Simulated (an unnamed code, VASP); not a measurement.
## Two plane-wave programs on SiO

```
Si O
1.0
     4.43482    0.00000    0.00000
     0.00000    2.67474    0.00000
     0.00000    0.00000   21.71438
Si O
4 4
Direct
  0.16798 0.25000 0.30428
  0.66798 0.75000 0.20724
  0.41798 0.75000 0.59704
  0.91798 0.25000 0.50000
  0.39202 0.75000 0.26992
  0.89202 0.25000 0.24160
  0.19395 0.25000 0.56268
  0.69395 0.75000 0.53436
```

Alike in both runs: task single point; functional PBE; dispersion D3(BJ); k mesh 6 × 10 × 1; occupations gaussian, width 0.05 eV; no spin polarisation.

```csv
,VASP,unnamed code
version,VASP 6.6.1,unnamed code
potentials or method,"VASP PAW PBE potentials, release 64 (Si, O), cutoff 520 eV","scalar-relativistic, plane waves, PAW"
valence electrons in the cell,40,40
```

|  | VASP | unnamed code | unnamed code less VASP |
| --- | --- | --- | --- |
| gap on the k mesh at the Fermi level (eV) | 1.07 | 1.05 | -0.016 |
| least direct gap on the mesh (eV) | 1.07 | 1.05 | -0.016 |
| rms of the force components (eV/Å) | 0.011 | 0.010 | -0.0008 |

Run times:

- unnamed code: 20 s of wall time on 1 thread of an Arm Neoverse V2, started by `dft run input.yaml --threads 1 --pin off --max-ram 3072MiB --backend cpu --events-out ev --progress --plain --runs-dir out`.

Each run was timed once on a host shared with other jobs, which can slow it. A time includes anything else that the run computed. The unnamed code was a development build. These times show the scale of the cost.
